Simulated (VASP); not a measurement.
# B15As16 (a cell with a defect) (vacancy hop of B) in VASP: notebook

B15As16 (a cell with a defect) (vacancy hop of B) is run at these levels: PBE; tasks: single point.

Everything below comes from runs of VASP 6.6.1. Logs are shortened: lines on timing, memory, paths and dates and some standing lists are left out, and cuts for length are marked.

## Step 1: The cell of the first run

The cell holds a defect, 31 atoms: a = 8.330 Å, b = 8.330 Å, c = 8.330 Å, α = 109.47°, β = 109.47°, γ = 109.47°.

## Step 2: Single point, PBE

Input file INCAR:

```
SYSTEM = B15As16
PREC     = Accurate       ! precision mode
ENCUT    = 420            ! plane-wave cutoff, eV
EDIFF    = 1E-6           ! SCF threshold, eV
ISMEAR   = -1             ! smearing method
SIGMA    = 0.01           ! smearing width, eV
LREAL    = Auto         
LASPH    = .TRUE.         ! aspherical terms in the spheres
NELM     = 120            ! most SCF steps
ALGO     = Normal         ! electronic algorithm
ISIF     = 2              ! what is computed and relaxed
LWAVE    = .FALSE.        ! write WAVECAR
LCHARG   = .FALSE.        ! write CHGCAR
GGA      = PE             ! functional
NELECT   = 128.0        
NBANDS   = 84             ! bands
GGA_COMPAT= .FALSE.
```

Input file KPOINTS:

```
Automatic mesh
0
G
  1 1 1
  0 0 0
```

Input file POSCAR:

```
B15As16
1.0
   -4.8093418000      4.8093418000     -4.8093418000
    4.8093418000      4.8093418000      4.8093418000
    4.8093418000     -4.8093418000     -4.8093418000
B As
15 16
Direct
    0.0009692770      0.0006790444      0.7498426901
   -0.0118155291      0.2423895498      0.4955464272
    0.0072036140      0.5070135739      0.2496615944
   -0.0122659711      0.7379978307     -0.0076083664
    0.2567888638      0.0133783102      0.5000984840
    0.2469187020      0.2479865224      0.2470716101
    0.2632721328      0.5059828970     -0.0008537787
    0.2520837726      0.7545883355      0.7511827145
    0.4944193508     -0.0056986363      0.2496166579
    0.4967557503      0.2421208118      0.0035128994
    0.4954485944      0.7445249364      0.5064672030
    0.7594496775      0.0131260479      0.0041601405
    0.7534221898      0.2501138980      0.7482582244
    0.7589499219      0.5045213723      0.4951309831
    0.7513812297      0.7495671835      0.2528509489
    0.0021577816     -0.0037473640     -0.0026513303
    0.0051905326      0.2524708956      0.7551888031
    0.0066269242      0.5005200907      0.4969753379
    0.0047003904      0.7564637160      0.2548148216
    0.2471116781     -0.0007389301      0.7440109609
    0.2520916683      0.2700103371      0.5075020656
    0.2512864687      0.4989018763      0.2442694220
    0.2449541445      0.7499523527     -0.0024079766
    0.5023745348     -0.0032690524      0.5016541267
    0.5008912863      0.2480193133      0.2553045691
    0.5130098870      0.4946537459     -0.0075980148
    0.5072581569      0.7494916990      0.7677937138
    0.7423166540     -0.0051904057      0.2438662036
    0.7535413270      0.2589903922      0.0024546731
    0.7311435142      0.4883051810      0.7311867276
    0.7491454397      0.7542325994      0.5023423082
```

Potentials or basis: VASP PAW PBE potentials, release 64 (B, As).

The run is started by

```sh
$ cat potpaw_PBE.64/B/POTCAR potpaw_PBE.64/As/POTCAR > POTCAR
$ mpirun -np 1 vasp_gam > vasp.out
```

OUTCAR:

```text
SYSTEM = B15As16
   PREC = Accurate
   ENCUT = 420
   EDIFF = 1E-6
   ISMEAR = -1
   LREAL = Auto
   LASPH = .TRUE.
   NELM = 120
   ISIF = 2
   GGA = PE
   NELECT = 128.0

 ion  position               nearest neighbor table
   1  0.001  0.001  0.750-  20 2.07  16 2.07  31 2.07  17 2.07
   2  0.988  0.242  0.496-  28 2.07  17 2.09  21 2.10  18 2.10
   3  0.007  0.507  0.250-  19 2.07  22 2.07  29 2.08  18 2.08
   4  0.988  0.738  0.992-  19 2.09  23 2.10  16 2.10  30 2.13
   5  0.257  0.013  0.500-  24 2.09  19 2.10  20 2.10  21 2.13
   6  0.247  0.248  0.247-  16 2.07  22 2.09  25 2.09  21 2.10
[... 12 lines left out ...]
  19  0.005  0.756  0.255-   3 2.07  15 2.09   4 2.09   5 2.10
  20  0.247  0.999  0.744-   1 2.07   8 2.07  10 2.09   5 2.10
  21  0.252  0.270  0.508-   2 2.10   6 2.10   5 2.13
  22  0.251  0.499  0.244-   3 2.07   6 2.09  11 2.09   7 2.10
  23  0.245  0.750  0.998-   9 2.07   8 2.09   7 2.09   4 2.10
  24  0.502  0.997  0.502-   9 2.07  13 2.09   5 2.09  11 2.10
  25  0.501  0.248  0.255-  10 2.07   9 2.08   6 2.09  14 2.10
  26  0.513  0.495  0.992-  10 2.10  15 2.10   7 2.13
  27  0.507  0.749  0.768-  12 2.10   8 2.10  11 2.13
  28  0.742  0.995  0.244-   2 2.07   9 2.08  15 2.09  12 2.10
  29  0.754  0.259  0.002-  12 2.07   3 2.08  13 2.09  10 2.10
  30  0.731  0.488  0.731-  14 2.10  13 2.10   4 2.13
  31  0.749  0.754  0.502-   1 2.07  15 2.07  14 2.09  11 2.10

  LATTYP: Found a body centered cubic cell.
 ALAT       =     9.6186836000

  Lattice vectors:

 A1 = (  -4.8093418000,   4.8093418000,  -4.8093418000)
 A2 = (   4.8093418000,   4.8093418000,   4.8093418000)
 A3 = (   4.8093418000,  -4.8093418000,  -4.8093418000)

Analysis of symmetry for initial positions (statically):
=====================================================================
 Subroutine PRICEL returns:
 Original cell was already a primitive cell.

 Routine SETGRP: Setting up the symmetry group for a
 body centered cubic supercell.

 Subroutine GETGRP returns: Found  1 space group operations
 (whereof  1 operations were pure point group operations)
 out of a pool of 48 trial point group operations.

The static configuration has the point symmetry C_1 .

Analysis of symmetry for dynamics (positions and initial velocities):
=====================================================================
 Subroutine PRICEL returns:
 Original cell was already a primitive cell.

 Routine SETGRP: Setting up the symmetry group for a
 body centered cubic supercell.

 Subroutine GETGRP returns: Found  1 space group operations
 (whereof  1 operations were pure point group operations)
 out of a pool of 48 trial point group operations.

The dynamic configuration has the point symmetry C_1 .

 Subroutine INISYM returns: Found  1 space group operations
 (whereof  1 operations are pure point group operations),
 and found     1 'primitive' translations

----------------------------------------------------------------------------------------

                                     Primitive cell

  volume of cell :     444.9559

  direct lattice vectors                    reciprocal lattice vectors
    -4.809341800  4.809341800 -4.809341800     0.000000000  0.103964330 -0.103964330
     4.809341800  4.809341800  4.809341800     0.103964330  0.103964330  0.000000000
     4.809341800 -4.809341800 -4.809341800     0.103964330  0.000000000 -0.103964330

  length of vectors
     8.330024349  8.330024349  8.330024349     0.147027766  0.147027766  0.147027766

  position of ions in fractional coordinates (direct lattice)
     0.000969277  0.000679044  0.749842690
     0.988184471  0.242389550  0.495546427
     0.007203614  0.507013574  0.249661594
     0.987734029  0.737997831  0.992391634
     0.256788864  0.013378310  0.500098484
     0.246918702  0.247986522  0.247071610
[... 23 lines left out ...]
     0.731143514  0.488305181  0.731186728
     0.749145440  0.754232599  0.502342308

  ion indices of the primitive-cell ions
   primitive index   ion index
                 1           1
                 2           2
                 3           3
                 4           4
                 5           5
                 6           6
[... 23 lines left out ...]
                30          30
                31          31

----------------------------------------------------------------------------------------

 KPOINTS: Automatic mesh

Automatic generation of k-mesh.
 Grid dimensions read from file:
 generate k-points for:    1    1    1

 Generating k-lattice:

  Cartesian coordinates                     Fractional coordinates (reciprocal lattice)
     0.000000000  0.103964330 -0.103964330     1.000000000  0.000000000  0.000000000
     0.103964330  0.103964330  0.000000000     0.000000000  1.000000000  0.000000000
     0.103964330  0.000000000 -0.103964330     0.000000000  0.000000000  1.000000000

  Length of vectors
     0.147027766  0.147027766  0.147027766

  Shift w.r.t. Gamma in fractional coordinates (k-lattice)
     0.000000000  0.000000000  0.000000000

 Subroutine IBZKPT returns following result:
 ===========================================

 Found      1 irreducible k-points:

 Following reciprocal coordinates:
            Coordinates               Weight
  0.000000  0.000000  0.000000      1.000000
   k-points           NKPTS =      1   k-points in BZ     NKDIM =      1   number of bands    NBANDS=     84
   number of dos      NEDOS =    301   number of ions     NIONS =     31
   total plane-waves  NPLWV = 175616
   dimension x,y,z NGX =    56 NGY =   56 NGZ =   56
   dimension x,y,z NGXF=   112 NGYF=  112 NGZF=  112
   ions per type =              15  16
   NGX,Y,Z   is equivalent  to a cutoff of  11.18, 11.18, 11.18 a.u.
   NGXF,Y,Z  is equivalent  to a cutoff of  22.35, 22.35, 22.35 a.u.
 SYSTEM =  B15As16
   PREC   = accura    normal or accurate (medium, high low for compatibility)
   ISTART =      0    job   : 0-new  1-cont  2-samecut
   ICHARG =      2    charge: 1-file 2-atom 10-const
   ISPIN  =      1    spin polarized calculation?
   LNONCOLLINEAR =      F non collinear calculations
   LSORBIT =      F    spin-orbit coupling
   LASPH  =      T    aspherical Exc in radial PAW
   ENCUT  =  420.0 eV  30.87 Ry    5.56 a.u.  13.92 13.92 13.92*2*pi/ulx,y,z
   NELM   =    120;   NELMIN=  2; NELMDL= -5     # of ELM steps
   EDIFF  = 0.1E-05   stopping-criterion for ELM
   LREAL  =      T    real-space projection
   EDIFFG = 0.1E-04   stopping-criterion for IOM
   NSW    =      0    number of steps for IOM
   IBRION =     -1    ionic relax: 0-MD 1-quasi-New 2-CG
   NFREE  =      0    steps in history (QN), initial steepest desc. (CG)
   ISIF   =      2    stress and relaxation
   ISYM   =      2    0-nonsym 1-usesym 2-fastsym
   POTIM  = 0.5000    time-step for ionic-motion
   TEBEG  =    0.0;   TEEND  =   0.0 temperature during run
   PSTRESS=    0.0 pullay stress
   NELECT =     128.0000    total number of electrons
   NUPDOWN=      -1.0000    fix difference up-down
   EMIN   =  10.00;   EMAX   =-10.00  energy-range for DOS
   EFERMI =   0.00;   METHOD = LEGACY
   ISMEAR =    -1;   SIGMA  =   0.01  broadening in eV -4-tet -1-fermi 0-gaus
   EFERMI_NEDOS =   21; number of points for ismear=-14 and -15
   IALGO  =     38    algorithm
   IMIX   =      4    mixing-type and parameters
     AMIX     =   0.40;   BMIX     =  1.00
     AMIX_MAG =   1.60;   BMIX_MAG =  1.00
  volume/ion in A,a.u.               =      14.35        96.86
  Fermi-wavevector in a.u.,A,eV,Ry     =   1.080702  2.042230 15.890465  1.167916
  Thomas-Fermi vector in A             =   2.216699
   LORBIT       =      0    0 simple, 1 ext, 2 COOP (PROOUT), +10 PAW based schemes
   GGA     = PE    functional components
   LHFCALC =     F    Hartree Fock is set to
   AEXX    =    0.0000 exact exchange contribution
   IVDW    =     0    specifies the selected vdW correction
   LEPSILON=     F    determine dielectric tensor
   LRPA    =     F    only Hartree local field effects (RPA)
 non-spin polarized calculation
  energy-cutoff  :      420.00
  volume of cell :      444.96
 maximum number of plane-waves:      4343
 NGX is ok and might be reduce to    54
   NGX = 27   NGY = 27   NGZ = 27

 number of electron     128.0000000 magnetization

 Free energy of the ion-electron system (eV)
  ---------------------------------------------------
  ext. energy  EPLUGINS =         0.00000000
  ---------------------------------------------------
  free energy    TOTEN  =      -150.23150779 eV

  energy without entropy =     -150.23150779  energy(sigma->0) =     -150.23150779

 E-fermi :   6.6619     XC(G=0): -10.5121

 val. band max:        6.4158396326   @ k =   0.0000   0.0000   0.0000
 cond. band min:       7.0750398950   @ k =   0.0000   0.0000   0.0000
 fundamental gap:      0.6592002624
 Fermi energy:         6.6619285528

 k-point     1 :       0.0000    0.0000    0.0000
  band No.  band energies     occupation
      1      -9.4843      2.00000
      2      -7.2952      2.00000
      3      -7.2883      2.00000
      4      -7.2246      2.00000
      5      -7.2245      2.00000
      6      -7.1795      2.00000
[... 68 lines left out ...]
     75       9.0749      0.00000
     76       9.0752      0.00000
 [bands above 76 left out]

------------------------ aborting loop because EDIFF is reached ----------------------------------------

  FORCE on cell =-STRESS in cart. coord.  units (eV):
  Direction    XX          YY          ZZ          XY          YZ          ZX
  --------------------------------------------------------------------------------------
  -------------------------------------------------------------------------------------
  Total       34.0042278     34.9960732     33.9680370      0.0274037     -0.0692981      0.0079230
  in kB      122.4409181    126.0123110    122.3106038      0.0986739     -0.2495254      0.0285289
  external PRESSURE =     123.5879443 kB  Pullay stress =       0.0000000 kB

 VOLUME and BASIS-vectors are now :
 -----------------------------------------------------------------------------
  energy-cutoff  :      420.00
  volume of cell :      444.96
      direct lattice vectors                 reciprocal lattice vectors
    -4.809341800  4.809341800 -4.809341800     0.000000000  0.103964330 -0.103964330
     4.809341800  4.809341800  4.809341800     0.103964330  0.103964330  0.000000000
     4.809341800 -4.809341800 -4.809341800     0.103964330  0.000000000 -0.103964330

 POSITION                                       TOTAL-FORCE (eV/Angst)
 -----------------------------------------------------------------------------------
      3.60485     -3.59832     -3.60765         0.000150     -0.001988      0.000311
     -1.20353      3.53500     -5.97003         0.011703     -0.006624      0.002036
      3.60446      1.27234      1.20305        -0.003785      0.001598     -0.003457
      3.57168      3.52688     -5.97382         0.001806     -0.015553      0.001766
      1.23450     -1.10582     -3.57579         0.005849      0.011109     -0.001651
      1.19339      1.19192     -1.18312        -0.001517      0.010305      0.005728
[... 23 lines left out ...]
      2.34863      2.34822     -4.68442         0.022413     -0.028593      0.036753
      2.44040      4.81432     -2.39147         0.010636      0.001244      0.004866
 -----------------------------------------------------------------------------------
    total drift:                                0.005019      0.008244      0.010982

  FREE ENERGIE OF THE ION-ELECTRON SYSTEM (eV)
  ---------------------------------------------------
  free  energy   TOTEN  =      -150.2315077928 eV

  energy  without entropy=     -150.2315077928  energy(sigma->0) =     -150.23150779
```

Run time: 57 s. Hardware: 1 thread of Intel Xeon Platinum 8488C (Sapphire Rapids), shared host; peak memory 0.37 GiB.

What came out:

* Free energy: -150.2315 eV
* Largest force: 0.055 eV/Å

Forces in eV/Å, atoms in the order of the input:
```
B    0.000 -0.002  0.000
B    0.012 -0.007  0.002
B   -0.004  0.002 -0.003
B    0.002 -0.016  0.002
B    0.006  0.011 -0.002
B   -0.002  0.010  0.006
B   -0.005  0.011  0.003
B    0.004 -0.005  0.004
B    0.001 -0.005  0.000
B   -0.009 -0.011 -0.004
B    0.002 -0.013  0.002
B    0.000  0.006 -0.007
B   -0.001 -0.003 -0.006
B   -0.004  0.006  0.010
B    0.009  0.009 -0.003
As   0.002  0.001  0.002
As  -0.007 -0.003 -0.007
As  -0.001  0.005 -0.018
As  -0.003 -0.013  0.007
As   0.003 -0.001  0.002
As   0.033  0.033 -0.021
As  -0.001  0.000 -0.010
As  -0.006  0.009  0.002
As   0.007  0.005 -0.002
As   0.008 -0.006 -0.008
As  -0.045  0.028  0.015
As  -0.023 -0.032 -0.034
As  -0.020  0.002  0.006
As   0.008  0.005  0.020
As   0.022 -0.029  0.037
As   0.011  0.001  0.005
```

Levels at points of the mesh, in eV from the Fermi level:
```csv
k point,band 61,band 62,band 63,band 64,band 65,band 66,band 67,band 68
"(0.00, 0.00, 0.00)",-1.75,-0.32,-0.25,-0.25,0.41,0.44,0.61,0.62
```

Caveat: the k points lie up to 0.92 Å⁻¹ apart; the cell carries a net charge on a neutralising background, which shifts energy and pressure; the cell is charged against a uniform background, so pressure and absolute levels hang on convention.

## Step 3: Single point, PBE

Input file INCAR:

```
SYSTEM = B15As16
ALGO = Normal
EDIFF = 1E-6
ENCUT = 420
GGA = PE
GGA_COMPAT = .FALSE.
ISIF = 2
ISMEAR = -1
LASPH = .TRUE.
LCHARG = .TRUE.
LELF = .TRUE.
LREAL = Auto
LVHAR = .TRUE.
LWAVE = .FALSE.
NBANDS = 84
NELECT = 128.0
NELM = 120
PREC = Accurate
SIGMA = 0.01
```

Input file KPOINTS:

```
k-points
0
G
  1 1 1
  0 0 0
```

Input file POSCAR:

```
B15As16
1.0
   -4.8093418000      4.8093418000     -4.8093418000
    4.8093418000      4.8093418000      4.8093418000
    4.8093418000     -4.8093418000     -4.8093418000
B As
15 16
Direct
   -0.0000078385     -0.0001485805      0.7527624007
    0.5010575445      0.4990794322      0.7473680380
   -0.0030600126      0.5014882413      0.2482626646
   -0.0015927350      0.7489416001     -0.0014934521
    0.2485810123      0.0118274353      0.5043918094
    0.2530049612      0.2451715153      0.2401968389
    0.2536228405      0.5079323074      0.0117162623
    0.2420313899      0.7362202499      0.7364684130
    0.4951635318     -0.0051752267      0.2459854026
    0.4987672367      0.2426970026     -0.0078457658
    0.4988176217      0.7557351500      0.5052439810
    0.7497800243      0.0054335358      0.0123231554
    0.7563552333      0.2439567001      0.7427131027
    0.7445811810      0.5074257663      0.5031138064
    0.7450674721      0.7368477659      0.2408355931
   -0.0066430699     -0.0044559361     -0.0023494472
    0.0176852682      0.2554747059      0.7476466164
   -0.0193966541      0.4798695560      0.4870453186
    0.0047539293      0.7536470597      0.2508130854
    0.2466276206     -0.0068449350      0.7481377506
    0.2405542579      0.2606423758      0.4916988425
    0.2513271481      0.5018014171      0.2572997425
    0.2459114699      0.7501211058     -0.0058780791
    0.4937955422      0.0000226411      0.4975489010
    0.5048233937      0.2493377504      0.2461140422
    0.4932566365      0.4909223052     -0.0067707560
    0.5045401180      0.7531073157      0.7549011313
    0.7557099048      0.0002505091      0.2684757770
    0.7507214546      0.2504659465     -0.0053469852
    0.7507953831      0.4970578069      0.7523374562
    0.7458597653      0.7547639925      0.4984965548
```

Potentials or basis: VASP PAW PBE potentials, release 64 (B, As).

The run is started by

```sh
$ cat potpaw_PBE.64/B/POTCAR potpaw_PBE.64/As/POTCAR > POTCAR
$ mpirun -np 1 vasp_gam > vasp.out
```

Wall time 61 s (1 thread of Intel Xeon Platinum 8488C (Sapphire Rapids), shared host); peak memory 0.38 GiB.

It converged, with:

- Free energy: -150.2317 eV
- Largest force: 0.056 eV/Å

Forces on the atoms (eV/Å):
```
B   -0.006  0.016  0.015
B    0.002  0.000  0.004
B    0.001  0.005 -0.007
B    0.007 -0.003 -0.001
B    0.009 -0.007  0.002
B   -0.020  0.015  0.014
B   -0.001  0.013 -0.002
B   -0.017  0.016  0.002
B    0.003  0.002  0.003
B    0.006 -0.001  0.009
B   -0.001 -0.006  0.001
B    0.006 -0.001  0.007
B   -0.010 -0.008 -0.004
B    0.011 -0.013  0.014
B   -0.016 -0.001 -0.012
As   0.012 -0.008 -0.015
As  -0.031  0.032  0.011
As  -0.039 -0.029 -0.028
As   0.003  0.001  0.014
As   0.010 -0.005  0.005
As   0.043 -0.025  0.020
As   0.006 -0.015 -0.002
As   0.000 -0.010 -0.005
As  -0.008  0.009  0.008
As  -0.005  0.006 -0.021
As  -0.005 -0.006  0.014
As   0.002 -0.016  0.002
As   0.037  0.022 -0.018
As   0.006  0.003 -0.018
As  -0.006  0.006 -0.006
As   0.003  0.007 -0.007
```

Levels at points of the mesh, in eV from the Fermi level:
```tsv
k point	band 62	band 63	band 64	band 65	band 66	band 67
(0.00, 0.00, 0.00)	-0.32	-0.25	-0.25	0.42	0.45	0.62
```

Caveat: the k points lie up to 0.92 Å⁻¹ apart; the cell carries a net charge on a neutralising background, which shifts energy and pressure; the cell is charged against a uniform background, so pressure and absolute levels hang on convention.

(Part 1 of 2 ends here.)
